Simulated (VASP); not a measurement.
# MnO (Cm) in VASP: single point with PBE

Aim: the single point of MnO with PBE.

Program: VASP 6.6.1. These are calculated values, not measurements. Logs are shortened: lines on timing, memory, paths and dates and some standing lists are left out, and cuts for length are marked.

### Step 1. The cell of the first run

The structure is monoclinic, space group Cm (No. 8). Conventional cell: a = 5.943 Å, b = 3.434 Å, c = 3.440 Å, α = 90.00°, β = 125.23°, γ = 90.00°. Within 2.8 Å of Mn (site symmetry m) lie 4 O at 2.10 Å. O (site symmetry m) has 4 Mn at 2.10 Å within 2.8 Å.

### Step 2. Single point, PBE

The input, INCAR:

```
SYSTEM = MnO
PREC = Accurate
ENCUT = 520
EDIFF = 1E-6
ISMEAR = 0
SIGMA = 0.1
LREAL = .FALSE.
LASPH = .TRUE.
NELM = 100
ALGO = Normal
ISIF = 2
LWAVE = .FALSE.
LCHARG = .FALSE.
GGA = PE
NBANDS = 16
```

The input, KPOINTS:

```
Automatic mesh
0
G
  16 16 16
  0 0 0
```

The input, POSCAR:

```
MnO
1.0
    2.9712935166     -1.7169813801      0.0000000000
    2.9712935166      1.7169813801      0.0000000000
   -1.9846287531      0.0000000000      2.8103092467
Mn O
1 1
Direct
    0.5001990000      0.5001990000      0.5006650000
    0.7498025000      0.7498025000      0.2493360000
```

Potentials or basis: VASP PAW PBE potentials, release 64 (Mn_pv, O).

Run with:

```bash
cat potpaw_PBE.64/Mn_pv/POTCAR potpaw_PBE.64/O/POTCAR > POTCAR
mpirun -np 1 vasp_std > vasp.out
```

OUTCAR:

```text
SYSTEM = MnO
   PREC = Accurate
   ENCUT = 520
   EDIFF = 1E-6
   ISMEAR = 0
   LREAL = .FALSE.
   LASPH = .TRUE.
   NELM = 100
   ISIF = 2
   GGA = PE

 ion  position               nearest neighbor table
   1  0.500  0.500  0.501-   2 2.10   2 2.10   2 2.10   2 2.10
   2  0.750  0.750  0.249-   1 2.10   1 2.10   1 2.10   1 2.10

  LATTYP: Found a base centered monoclinic cell.
 ALAT       =     5.9425870332
 B/A-ratio  =     0.5778565364
 C/A-ratio  =     0.5789455757
 COS(beta)  =    -0.5768541066

  Lattice vectors:

 A1 = (   2.9712935166,  -1.7169813801,   0.0000000000)
 A2 = (   2.9712935166,   1.7169813801,   0.0000000000)
 A3 = (  -1.9846287531,   0.0000000000,   2.8103092467)

Analysis of symmetry for initial positions (statically):
=====================================================================
 Subroutine PRICEL returns:
 Original cell was already a primitive cell.

 Routine SETGRP: Setting up the symmetry group for a
 base centered monoclinic supercell.

 Subroutine GETGRP returns: Found  2 space group operations
 (whereof  2 operations were pure point group operations)
 out of a pool of  4 trial point group operations.

The static configuration has the point symmetry C_1h.

Analysis of symmetry for dynamics (positions and initial velocities):
=====================================================================
 Subroutine PRICEL returns:
 Original cell was already a primitive cell.

 Routine SETGRP: Setting up the symmetry group for a
 base centered monoclinic supercell.

 Subroutine GETGRP returns: Found  2 space group operations
 (whereof  2 operations were pure point group operations)
 out of a pool of  4 trial point group operations.

The dynamic configuration has the point symmetry C_1h.

 Subroutine INISYM returns: Found  2 space group operations
 (whereof  2 operations are pure point group operations),
 and found     1 'primitive' translations

----------------------------------------------------------------------------------------

                                     Primitive cell

  volume of cell :      28.6745

  direct lattice vectors                    reciprocal lattice vectors
     2.971293517 -1.716981380  0.000000000     0.168276879 -0.291208749  0.118836435
     2.971293517  1.716981380  0.000000000     0.168276879  0.291208749  0.118836435
    -1.984628753  0.000000000  2.810309247     0.000000000  0.000000000  0.355832726

  length of vectors
     3.431706605  3.431706605  3.440434471     0.356709605  0.356709605  0.355832726

  position of ions in fractional coordinates (direct lattice)
     0.500199000  0.500199000  0.500665000
     0.749802500  0.749802500  0.249336000

  ion indices of the primitive-cell ions
   primitive index   ion index
                 1           1
                 2           2

----------------------------------------------------------------------------------------

 KPOINTS: Automatic mesh

Automatic generation of k-mesh.
 Grid dimensions read from file:
 generate k-points for:   16   16   16

 Generating k-lattice:

  Cartesian coordinates                     Fractional coordinates (reciprocal lattice)
     0.010517305 -0.018200547  0.007427277     0.062500000  0.000000000  0.000000000
     0.010517305  0.018200547  0.007427277     0.000000000  0.062500000  0.000000000
     0.000000000  0.000000000  0.022239545     0.000000000  0.000000000  0.062500000

  Length of vectors
     0.022294350  0.022294350  0.022239545

  Shift w.r.t. Gamma in fractional coordinates (k-lattice)
     0.000000000  0.000000000  0.000000000

 Subroutine IBZKPT returns following result:
 ===========================================

 Found   1098 irreducible k-points:

 Following reciprocal coordinates:
            Coordinates               Weight
  0.000000  0.000000  0.000000      1.000000
  0.062500  0.000000  0.000000      4.000000
  0.125000  0.000000  0.000000      4.000000
  0.187500 -0.000000 -0.000000      4.000000
  0.250000  0.000000  0.000000      4.000000
  0.312500 -0.000000 -0.000000      4.000000
[... 16 lines left out ...]
 -0.125000  0.062500  0.000000      4.000000
 -0.062500  0.062500  0.000000      2.000000
 [... further k-points ...]
   k-points           NKPTS =   1098   k-points in BZ     NKDIM =   1098   number of bands    NBANDS=     16
   number of dos      NEDOS =    301   number of ions     NIONS =      2
   total plane-waves  NPLWV =  21952
   dimension x,y,z NGX =    28 NGY =   28 NGZ =   28
   dimension x,y,z NGXF=    56 NGYF=   56 NGZF=   56
   ions per type =               1   1
   NGX,Y,Z   is equivalent  to a cutoff of  13.56, 13.56, 13.53 a.u.
   NGXF,Y,Z  is equivalent  to a cutoff of  27.13, 27.13, 27.06 a.u.
 SYSTEM =  MnO
   PREC   = accura    normal or accurate (medium, high low for compatibility)
   ISTART =      0    job   : 0-new  1-cont  2-samecut
   ICHARG =      2    charge: 1-file 2-atom 10-const
   ISPIN  =      1    spin polarized calculation?
   LNONCOLLINEAR =      F non collinear calculations
   LSORBIT =      F    spin-orbit coupling
   LASPH  =      T    aspherical Exc in radial PAW
   ENCUT  =  520.0 eV  38.22 Ry    6.18 a.u.   6.38  6.38  6.40*2*pi/ulx,y,z
   NELM   =    100;   NELMIN=  2; NELMDL= -5     # of ELM steps
   EDIFF  = 0.1E-05   stopping-criterion for ELM
   LREAL  =      F    real-space projection
   EDIFFG = 0.1E-04   stopping-criterion for IOM
   NSW    =      0    number of steps for IOM
   IBRION =     -1    ionic relax: 0-MD 1-quasi-New 2-CG
   NFREE  =      0    steps in history (QN), initial steepest desc. (CG)
   ISIF   =      2    stress and relaxation
   ISYM   =      2    0-nonsym 1-usesym 2-fastsym
   POTIM  = 0.5000    time-step for ionic-motion
   TEBEG  =    0.0;   TEEND  =   0.0 temperature during run
   PSTRESS=    0.0 pullay stress
   NELECT =      19.0000    total number of electrons
   NUPDOWN=      -1.0000    fix difference up-down
   EMIN   =  10.00;   EMAX   =-10.00  energy-range for DOS
   EFERMI =   0.00;   METHOD = LEGACY
   ISMEAR =     0;   SIGMA  =   0.10  broadening in eV -4-tet -1-fermi 0-gaus
   EFERMI_NEDOS =   21; number of points for ismear=-14 and -15
   IALGO  =     38    algorithm
   IMIX   =      4    mixing-type and parameters
     AMIX     =   0.40;   BMIX     =  1.00
     AMIX_MAG =   1.60;   BMIX_MAG =  1.00
  volume/ion in A,a.u.               =      14.34        96.75
  Fermi-wavevector in a.u.,A,eV,Ry     =   1.427231  2.697076 27.714910  2.036988
  Thomas-Fermi vector in A             =   2.547423
   LORBIT       =      0    0 simple, 1 ext, 2 COOP (PROOUT), +10 PAW based schemes
   GGA     = PE    functional components
   LHFCALC =     F    Hartree Fock is set to
   AEXX    =    0.0000 exact exchange contribution
   IVDW    =     0    specifies the selected vdW correction
   LEPSILON=     F    determine dielectric tensor
   LRPA    =     F    only Hartree local field effects (RPA)
 non-spin polarized calculation
 Gauss-broadening in eV      SIGMA  =   0.10
  energy-cutoff  :      520.00
  volume of cell :       28.67
 maximum number of plane-waves:       787
 NGX is ok and might be reduce to    28
   NGX = 13   NGY = 13   NGZ = 13

 number of electron      19.0000009 magnetization

 Free energy of the ion-electron system (eV)
  ---------------------------------------------------
  ext. energy  EPLUGINS =         0.00000000
  ---------------------------------------------------
  free energy    TOTEN  =       -14.45941833 eV

  energy without entropy =      -14.43235735  energy(sigma->0) =      -14.44588784

 E-fermi :   4.2428     XC(G=0): -10.3754

 val. band max:        4.2424839243   @ k =   0.2500   0.0625   0.2500
 cond. band min:       4.2438252405   @ k =  -0.0625   0.2500   0.2500
 fundamental gap:      0.0013413162
 Fermi energy:         4.2428300886

 k-point     1 :       0.0000    0.0000    0.0000
  band No.  band energies     occupation
      1     -43.7331      2.00000
      2     -43.7293      2.00000
      3     -43.7278      2.00000
      4     -15.0961      2.00000
      5      -0.8059      2.00000
      6      -0.7929      2.00000
[... 8 lines left out ...]
     15      17.2540      0.00000
     16      17.2548      0.00000

 k-point     2 :       0.0625    0.0000    0.0000
  band No.  band energies     occupation
      1     -43.7333      2.00000
      2     -43.7300      2.00000
      3     -43.7281      2.00000
      4     -15.0826      2.00000
      5      -0.8629      2.00000
      6      -0.7952      2.00000
[... 8 lines left out ...]
     15      17.2196      0.00000
     16      17.2807      0.00000

 k-point     3 :       0.1250    0.0000    0.0000
  band No.  band energies     occupation
      1     -43.7343      2.00000
      2     -43.7322      2.00000
      3     -43.7287      2.00000
      4     -15.0442      2.00000
      5      -1.0367      2.00000
      6      -0.7698      2.00000
[... 8 lines left out ...]
     15      17.2784      0.00000
     16      17.3355      0.00000

 k-point     4 :       0.1875   -0.0000   -0.0000
  band No.  band energies     occupation
      1     -43.7376      2.00000
      2     -43.7337      2.00000
      3     -43.7294      2.00000
      4     -14.9862      2.00000
      5      -1.2491      2.00000
      6      -0.7329      2.00000
[... 8 lines left out ...]
     15      17.3060      0.00000
     16      17.3550      0.00000
[... 324 lines left out ...]
 k-point    22 :      -0.1875    0.0625    0.0000
  band No.  band energies     occupation
      1     -43.7392      2.00000
      2     -43.7344      2.00000
      3     -43.7301      2.00000
      4     -14.9543      2.00000
      5      -1.3337      2.00000
      6      -0.7211      2.00000
[... 8 lines left out ...]
     15      16.5655      0.00000
     16      17.7158      0.00000

 k-point    23 :      -0.1250    0.0625    0.0000
  band No.  band energies     occupation
      1     -43.7350      2.00000
      2     -43.7336      2.00000
      3     -43.7292      2.00000
      4     -15.0158      2.00000
      5      -1.1394      2.00000
      6      -0.7548      2.00000
[... 8 lines left out ...]
     15      16.6947      0.00000
     16      17.6492      0.00000

 k-point    24 :      -0.0625    0.0625    0.0000
  band No.  band energies     occupation
      1     -43.7334      2.00000
      2     -43.7317      2.00000
      3     -43.7284      2.00000
      4     -15.0608      2.00000
      5      -0.9622      2.00000
      6      -0.7824      2.00000
[... 8 lines left out ...]
     15      16.9242      0.00000
     16      17.4424      0.00000

 [... further k-points ...]

------------------------ aborting loop because EDIFF is reached ----------------------------------------

  FORCE on cell =-STRESS in cart. coord.  units (eV):
  Direction    XX          YY          ZZ          XY          YZ          ZX
  --------------------------------------------------------------------------------------
  -------------------------------------------------------------------------------------
  Total       -6.0440744     -6.0521936     -6.0924923      0.0000000      0.0000000      0.0050216
  in kB     -337.7109448   -338.1645999   -340.4162793      0.0000000      0.0000000      0.2805827
  external PRESSURE =    -338.7639413 kB  Pullay stress =       0.0000000 kB

 VOLUME and BASIS-vectors are now :
 -----------------------------------------------------------------------------
  energy-cutoff  :      520.00
  volume of cell :       28.67
      direct lattice vectors                 reciprocal lattice vectors
     2.971293517 -1.716981380  0.000000000     0.168276879 -0.291208749  0.118836435
     2.971293517  1.716981380  0.000000000     0.168276879  0.291208749  0.118836435
    -1.984628753  0.000000000  2.810309247     0.000000000  0.000000000  0.355832726

 POSITION                                       TOTAL-FORCE (eV/Angst)
 -----------------------------------------------------------------------------------
      1.97884      0.00000      1.40702         0.000148      0.000000     -0.013618
      3.96093      0.00000      0.70071        -0.000148      0.000000      0.013618
 -----------------------------------------------------------------------------------
    total drift:                                0.000020      0.000000     -0.000184

  FREE ENERGIE OF THE ION-ELECTRON SYSTEM (eV)
  ---------------------------------------------------
  free  energy   TOTEN  =       -14.4594183277 eV

  energy  without entropy=      -14.4323573469  energy(sigma->0) =      -14.44588784
```

Run time: 7.6 min. Hardware: 1 thread of Intel Xeon Platinum 8488C (Sapphire Rapids), shared host; peak memory 0.57 GiB.

What came out:

```
Free energy   : -14.4594 eV
Pressure      : -33.9 GPa
Largest force : 0.014 eV/Å
```

Forces on the atoms (eV/Å):
```
Mn   0.000  0.000 -0.014
O    0.000  0.000  0.014
```

Levels at points of the mesh, in eV from the Fermi level:
```tsv
k point	band 6	band 7	band 8	band 9	band 10	band 11	band 12	band 13	band 14	band 15
(0.00, 0.00, 0.00)	-5.04	-5.03	-0.35	-0.35	-0.34	1.54	1.54	1.54	12.94	13.01
(0.50, 0.00, 0.00)	-4.84	-4.83	-0.32	-0.21	-0.20	0.91	0.92	4.88	5.94	12.53
(0.50, 0.50, 0.00)	-4.64	-4.63	-1.05	-0.06	-0.01	0.39	0.39	5.05	8.45	10.46
(0.00, 0.00, 0.50)	-4.83	-4.83	-0.32	-0.21	-0.21	0.91	0.91	4.88	5.92	12.58
(0.50, 0.00, 0.50)	-4.63	-4.62	-1.05	-0.07	-0.01	0.39	0.39	5.05	8.42	10.48
(0.50, 0.50, 0.50)	-4.84	-4.84	-0.32	-0.21	-0.20	0.91	0.92	4.88	5.94	12.54
```

Caveat: an odd number of electrons without spin polarisation forces a metal; a magnetic or distorted state may lie lower; the run has no spin polarisation; semilocal functionals often make such compounds metallic where correlation or magnetic order opens a gap, which also shifts bond lengths.
